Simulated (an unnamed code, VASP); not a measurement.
ZnIn2Cl4: VASP beside the unnamed code

```
CELL_PARAMETERS angstrom
-3.34778 3.34778 4.31972
3.34778 -3.34778 4.31972
3.34778 3.34778 -4.31972
ATOMIC_POSITIONS crystal
Zn 0.00000 0.00000 0.00000
In 0.75000 0.25000 0.50000
In 0.25000 0.75000 0.50000
Cl 0.21400 0.21400 0.42800
Cl 0.21400 0.78600 0.00000
Cl 0.78600 0.78600 0.57200
Cl 0.78600 0.21400 0.00000
```

Change from the starting cell: species swapped into the Na2H4Pt type (I4/mmm, No. 139).

Alike in both runs: task relaxation of cell and atoms; functional PBE; k mesh 4 × 4 × 4; occupations gaussian, width 0.1 eV; no spin polarisation.

|  | VASP | unnamed code |
| --- | --- | --- |
| version | VASP 6.6.1 | unnamed code |
| potentials or method | VASP PAW PBE potentials, release 64 (Zn, In_d, Cl), cutoff 600 eV | scalar-relativistic, plane waves, PAW |
| valence electrons in the cell | 66 | 66 |

The unnamed code gave:

```
gap on the k mesh at the Fermi level, each at its own relaxed structure (eV)  : 2.38
relaxed volume (Å³/atom)                                                      : 32.52
relaxed length of the cell vector where the two differ most in proportion (Å) : 6.684
```

Task: Estimate VASP's values.

Result: gap on the k mesh at the Fermi level, each at its own relaxed structure (eV): 2.26; relaxed volume (Å³/atom): 32.37; relaxed length of the cell vector where the two differ most in proportion (Å): 6.668.

Noted on VASP's run: the volume moved by over 15 %.

Cost of the runs:

|  | VASP | unnamed code |
| --- | --- | --- |
| wall time | not given | 76 s |
| run on | 1 core | 1 thread |
| processor | Intel Xeon Platinum 8488C (Sapphire Rapids) | Intel Xeon at 2.5 GHz (Skylake/Cascade Lake) |
| launch command | `mpirun -np 1 vasp_std > vasp.out` | `dft run input.yaml --threads 1 --pin off --max-ram 2560MiB --backend cpu --events-out ev --progress --plain --runs-dir out` |

Each run was timed once on a shared host, so it is rough. The unnamed code's time covers its whole relaxation, of 5 steps. The unnamed code was a development build.
